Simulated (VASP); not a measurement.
# Zn (R-3m) in VASP: a series of runs, part 2 of 2

VASP 6.6.1. The steps go on from the part before.

## (4) Single point, LDA (14.02 Å³/atom)

The input, INCAR:

```
SYSTEM = Zn
PREC = Accurate
ENCUT = 520
EDIFF = 1E-6
ISMEAR = 0
SIGMA = 0.15
LREAL = .False.
LASPH = .True.
NELM = 100
ALGO = Fast
ISIF = 2
LWAVE = .False.
LCHARG = .False.
NBANDS = 12
```

The input, KPOINTS:

```
Automatic mesh
0
Gamma
  22 22 22
  0 0 0
```

The input, POSCAR:

```
Zn
1.0
   -0.9079688188      1.5832571337      1.5832571337
    1.5832571337     -0.9079688188      1.5832571337
    1.5832571337      1.5832571337     -0.9079688188
Zn
1
Direct
    0.0000000000      0.0000000000      0.0000000000
```

Potentials or basis: VASP PAW LDA potentials, release 64 (Zn).

The run is started by

```sh
$ cat potpaw_LDA.64/Zn/POTCAR > POTCAR
$ mpirun -np 1 vasp_std > vasp.out
```

OUTCAR:

```text
SYSTEM = Zn
   PREC = Accurate
   ENCUT = 520
   EDIFF = 1E-6
   ISMEAR = 0
   LREAL = .False.
   LASPH = .True.
   NELM = 100
   ISIF = 2

 ion  position               nearest neighbor table
   1  0.000  0.000  0.000-

  LATTYP: Found a trigonal (rhomboedric) cell.
 ALAT       =     2.4161567993
 COS(alpha) =    -0.0631046292

  Lattice vectors:

 A1 = (  -0.9079688188,   1.5832571337,   1.5832571337)
 A2 = (   1.5832571337,  -0.9079688188,   1.5832571337)
 A3 = (   1.5832571337,   1.5832571337,  -0.9079688188)

Analysis of symmetry for initial positions (statically):
=====================================================================
 Subroutine PRICEL returns:
 Original cell was already a primitive cell.

 Routine SETGRP: Setting up the symmetry group for a
 trigonal (rhombohedral) supercell.

 Subroutine GETGRP returns: Found 12 space group operations
 (whereof 12 operations were pure point group operations)
 out of a pool of 12 trial point group operations.

The static configuration has the point symmetry D_3d.

Analysis of symmetry for dynamics (positions and initial velocities):
=====================================================================
 Subroutine PRICEL returns:
 Original cell was already a primitive cell.

 Routine SETGRP: Setting up the symmetry group for a
 trigonal (rhombohedral) supercell.

 Subroutine GETGRP returns: Found 12 space group operations
 (whereof 12 operations were pure point group operations)
 out of a pool of 12 trial point group operations.

The dynamic configuration has the point symmetry D_3d.

 Subroutine INISYM returns: Found 12 space group operations
 (whereof 12 operations are pure point group operations),
 and found     1 'primitive' translations

----------------------------------------------------------------------------------------

                                     Primitive cell

  volume of cell :      14.0170

  direct lattice vectors                    reciprocal lattice vectors
    -0.907968819  1.583257134  1.583257134    -0.120018248  0.281390544  0.281390544
     1.583257134 -0.907968819  1.583257134     0.281390544 -0.120018248  0.281390544
     1.583257134  1.583257134 -0.907968819     0.281390544  0.281390544 -0.120018248

  length of vectors
     2.416156799  2.416156799  2.416156799     0.415650883  0.415650883  0.415650883

  position of ions in fractional coordinates (direct lattice)
     0.000000000  0.000000000  0.000000000

  ion indices of the primitive-cell ions
   primitive index   ion index
                 1           1

----------------------------------------------------------------------------------------

 KPOINTS: Automatic mesh

Automatic generation of k-mesh.
 Grid dimensions read from file:
 generate k-points for:   22   22   22

 Generating k-lattice:

  Cartesian coordinates                     Fractional coordinates (reciprocal lattice)
    -0.005455375  0.012790479  0.012790479     0.045454545  0.000000000  0.000000000
     0.012790479 -0.005455375  0.012790479     0.000000000  0.045454545  0.000000000
     0.012790479  0.012790479 -0.005455375     0.000000000  0.000000000  0.045454545

  Length of vectors
     0.018893222  0.018893222  0.018893222

  Shift w.r.t. Gamma in fractional coordinates (k-lattice)
     0.000000000  0.000000000  0.000000000

 Subroutine IBZKPT returns following result:
 ===========================================

 Found   1024 irreducible k-points:

 Following reciprocal coordinates:
            Coordinates               Weight
  0.000000  0.000000  0.000000      1.000000
  0.045455 -0.000000 -0.000000      6.000000
  0.090909 -0.000000 -0.000000      6.000000
  0.136364  0.000000  0.000000      6.000000
  0.181818  0.000000  0.000000      6.000000
  0.227273  0.000000  0.000000      6.000000
[... 16 lines left out ...]
  0.500000  0.045455 -0.000000     12.000000
 -0.454545  0.045455  0.000000     12.000000
 [... further k-points ...]
   k-points           NKPTS =   1024   k-points in BZ     NKDIM =   1024   number of bands    NBANDS=     12
   number of dos      NEDOS =    301   number of ions     NIONS =      1
   total plane-waves  NPLWV =   5832
   dimension x,y,z NGX =    18 NGY =   18 NGZ =   18
   dimension x,y,z NGXF=    36 NGYF=   36 NGZF=   36
   ions per type =               1
   NGX,Y,Z   is equivalent  to a cutoff of  12.39, 12.39, 12.39 a.u.
   NGXF,Y,Z  is equivalent  to a cutoff of  24.77, 24.77, 24.77 a.u.
 SYSTEM =  Zn
   PREC   = accura    normal or accurate (medium, high low for compatibility)
   ISTART =      0    job   : 0-new  1-cont  2-samecut
   ICHARG =      2    charge: 1-file 2-atom 10-const
   ISPIN  =      1    spin polarized calculation?
   LNONCOLLINEAR =      F non collinear calculations
   LSORBIT =      F    spin-orbit coupling
   LASPH  =      T    aspherical Exc in radial PAW
   ENCUT  =  520.0 eV  38.22 Ry    6.18 a.u.   4.49  4.49  4.49*2*pi/ulx,y,z
   NELM   =    100;   NELMIN=  2; NELMDL= -5     # of ELM steps
   EDIFF  = 0.1E-05   stopping-criterion for ELM
   LREAL  =      F    real-space projection
   EDIFFG = 0.1E-04   stopping-criterion for IOM
   NSW    =      0    number of steps for IOM
   IBRION =     -1    ionic relax: 0-MD 1-quasi-New 2-CG
   NFREE  =      0    steps in history (QN), initial steepest desc. (CG)
   ISIF   =      2    stress and relaxation
   ISYM   =      2    0-nonsym 1-usesym 2-fastsym
   POTIM  = 0.5000    time-step for ionic-motion
   TEBEG  =    0.0;   TEEND  =   0.0 temperature during run
   PSTRESS=    0.0 pullay stress
   NELECT =      12.0000    total number of electrons
   NUPDOWN=      -1.0000    fix difference up-down
   EMIN   =  10.00;   EMAX   =-10.00  energy-range for DOS
   EFERMI =   0.00;   METHOD = LEGACY
   ISMEAR =     0;   SIGMA  =   0.15  broadening in eV -4-tet -1-fermi 0-gaus
   EFERMI_NEDOS =   21; number of points for ismear=-14 and -15
   IALGO  =     68    algorithm
   IMIX   =      4    mixing-type and parameters
     AMIX     =   0.40;   BMIX     =  1.00
     AMIX_MAG =   1.60;   BMIX_MAG =  1.00
  volume/ion in A,a.u.               =      14.02        94.59
  Fermi-wavevector in a.u.,A,eV,Ry     =   1.554474  2.937531 32.876988  2.416390
  Thomas-Fermi vector in A             =   2.658555
   LORBIT       =      0    0 simple, 1 ext, 2 COOP (PROOUT), +10 PAW based schemes
   GGA     = CA    functional components
   LHFCALC =     F    Hartree Fock is set to
   AEXX    =    0.0000 exact exchange contribution
   IVDW    =     0    specifies the selected vdW correction
   LEPSILON=     F    determine dielectric tensor
   LRPA    =     F    only Hartree local field effects (RPA)
 non-spin polarized calculation
 RMM-DIIS sequential band-by-band and
 Gauss-broadening in eV      SIGMA  =   0.15
  energy-cutoff  :      520.00
  volume of cell :       14.02
 maximum number of plane-waves:       394
 NGX is ok and might be reduce to    18

 number of electron      12.0000030 magnetization

 Free energy of the ion-electron system (eV)
  ---------------------------------------------------
  ext. energy  EPLUGINS =         0.00000000
  ---------------------------------------------------
  free energy    TOTEN  =        -1.51713815 eV

  energy without entropy =       -1.51360442  energy(sigma->0) =       -1.51537128

 E-fermi :   3.2659     XC(G=0): -12.2565

 val. band max:        3.2570164201   @ k =   0.4545   0.2273   0.2273
 cond. band min:       3.2723948193   @ k =   0.4091   0.1818   0.0909
 fundamental gap:      0.0153783992
 Fermi energy:         3.2659353019

 k-point     1 :       0.0000    0.0000    0.0000
  band No.  band energies     occupation
      1      -7.5990      2.00000
      2      -5.6199      2.00000
      3      -5.6199      2.00000
      4      -3.8458      2.00000
      5      -3.8098      2.00000
      6      -3.8098      2.00000
      7      17.7036      0.00000
      8      17.8827      0.00000
      9      17.8827      0.00000
     10      21.0821      0.00000
     11      21.0821      0.00000
     12      25.0296      0.00000
[... 331 lines left out ...]
 k-point    24 :      -0.4545    0.0455    0.0000
  band No.  band energies     occupation
      1      -5.4486      2.00000
      2      -5.4087      2.00000
      3      -4.3661      2.00000
      4      -4.3090      2.00000
      5      -3.7868      2.00000
      6      -1.3191      2.00000
      7       1.5697      2.00000
      8      22.2169      0.00000
      9      22.4861      0.00000
     10      24.2429      0.00000
     11      25.8068      0.00000
     12      26.2020      0.00000

 [... further k-points ...]
[... 5 lines left out ...]
  --------------------------------------------------------------------------------------
  -------------------------------------------------------------------------------------
  Total        1.1972512      1.1972512      1.1972512     -0.1623455     -0.1623455     -0.1623455
  in kB      136.8487344    136.8487344    136.8487344    -18.5564868    -18.5564868    -18.5564868
  external PRESSURE =     136.8487344 kB  Pullay stress =       0.0000000 kB

 VOLUME and BASIS-vectors are now :
 -----------------------------------------------------------------------------
  energy-cutoff  :      520.00
  volume of cell :       14.02
      direct lattice vectors                 reciprocal lattice vectors
    -0.907968819  1.583257134  1.583257134    -0.120018248  0.281390544  0.281390544
     1.583257134 -0.907968819  1.583257134     0.281390544 -0.120018248  0.281390544
     1.583257134  1.583257134 -0.907968819     0.281390544  0.281390544 -0.120018248

 POSITION                                       TOTAL-FORCE (eV/Angst)
 -----------------------------------------------------------------------------------
      0.00000      0.00000      0.00000         0.000000     -0.000000      0.000000
 -----------------------------------------------------------------------------------
    total drift:                                0.000000     -0.000000      0.000000

  FREE ENERGIE OF THE ION-ELECTRON SYSTEM (eV)
  ---------------------------------------------------
  free  energy   TOTEN  =        -1.5171381498 eV

  energy  without entropy=       -1.5136044160  energy(sigma->0) =       -1.51537128
```

stdout:

```text
POSCAR found type information on POSCAR Zn
 POSCAR found :  1 types and       1 ions
 scaLAPACK will be used
 LDA part: xc-table for (Slater(with rela. corr.)+CA(PZ))
 , standard interpolation
 POSCAR, INCAR and KPOINTS ok, starting setup
 FFT: planning ... GRIDC
 FFT: planning ... GRID_SOFT
 FFT: planning ... GRID
 WAVECAR not read
 entering main loop
WARNING in EDDRMM: call to ZHEGV failed, returncode =   6  3     11
```

Run time: 67 s. Hardware: 1 thread of AMD EPYC 9R45 (Zen 5), shared host; peak memory 0.22 GiB.

Results:

```
Free energy            : -1.5171 eV
Pressure               : 13.7 GPa
Band gap on the k mesh : zero (bands 6 and 7 overlap by 8.45 eV)
```

Stress tensor (GPa, compression positive):
```
13.68 -1.86 -1.86
-1.86 13.68 -1.86
-1.86 -1.86 13.68
```

Levels at points of the mesh, in eV from the Fermi level:
| k point | band 4 | band 5 | band 6 | band 7 | band 8 | band 9 |
| --- | --- | --- | --- | --- | --- | --- |
| (0.00, 0.00, 0.00) | -7.11 | -7.08 | -7.08 | 14.44 | 14.62 | 14.62 |
| (0.50, 0.00, 0.00) | -7.58 | -7.04 | -3.87 | -2.65 | 19.32 | 19.34 |
| (0.50, 0.50, 0.00) | -7.47 | -6.67 | 0.54 | 2.19 | 3.93 | 7.23 |
| (0.50, 0.50, 0.50) | -6.65 | -6.65 | 5.80 | 5.80 | 7.72 | 11.50 |

Caveat: the cell stands under pressure.

## (5) Summary

| cell | further INCAR settings | gap on the mesh (eV) | pressure (GPa) |
| --- | --- | --- | --- |
| a = 3.082 Å, angles 116.4°, 1 atom | ALGO = Fast; EDIFF = 1e-06; NBANDS = 12 | none | 91.3 |
| a = 2.528 Å, angles 105.4°, 1 atom | ALGO = Fast; EDIFF = 1e-07; NBANDS = 12 | none | 1.8 |
| a = 2.416 Å, angles 93.6°, 1 atom | ALGO = Fast; EDIFF = 1e-06; NBANDS = 12 | none | 13.7 |

Alike in all rows: task single point; level LDA; potentials or basis VASP PAW LDA potentials, release 64 (Zn); no spin polarisation; k mesh 22 × 22 × 22; cutoff (eV) 520; smearing gaussian 0.15 eV.

Caveats: the cell stands under pressure (at least some runs).

Absolute energies hang on the potentials; compare differences alone.
